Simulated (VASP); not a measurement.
Input of a VASP 6.6.1 run:

The input INCAR:

```
ALGO = Fast
EDIFF = 1E-6
ENCUT = 520
GGA = PE
ISIF = 2
ISMEAR = 0
LASPH = True
LCHARG = True
LELF = True
LREAL = False
LVHAR = True
LWAVE = False
NBANDS = 14
NELM = 60
PREC = Accurate
SIGMA = 0.15
```

The input KPOINTS:

```
k-points
0
Gamma
  16 16 5
```

POSCAR

```
Al
1.0
   -1.6174623135      1.6174623135     -1.6174623135
   -1.6174623135     -1.6174623135      1.6174623135
   -1.1322236194      6.3081030228      6.6315954855
Al
4
Direct
   -0.2625000000     -0.3500000000      0.8750000000
    0.4625000000      0.4500000000      0.1250000000
   -0.1125000000     -0.1500000000      0.3750000000
    0.3125000000      0.2500000000      0.6250000000
```

Potentials or basis: VASP PAW PBE potentials, release 64 (Al).

Run with:

```bash
$ cat potpaw_PBE.64/Al/POTCAR > POTCAR
$ mpirun -np 1 vasp_std > vasp.out
```

Estimate the band gap on the k mesh.

zero (bands 6 and 7 overlap by 6.49 eV).

Estimate the largest force.

1.999 eV/Å.

Stress tensor (GPa, compression positive):
```
0.00 1.59 1.86
1.59 3.44 4.13
1.86 4.13 6.54
```

Caveat: the cell differs from its parent crystal (the part above a cut slid along it); the stress differs along the axes, from 0 to 7 GPa; forces of over 1 eV/Å act on the atoms, so gaps and moduli don't describe the material at rest.

Run time: the PBE single point behind this (4 atoms in its input) needed 4.9 min of wall time on one MPI rank of Intel Xeon Platinum 8488C (Sapphire Rapids). The host was shared with other jobs.
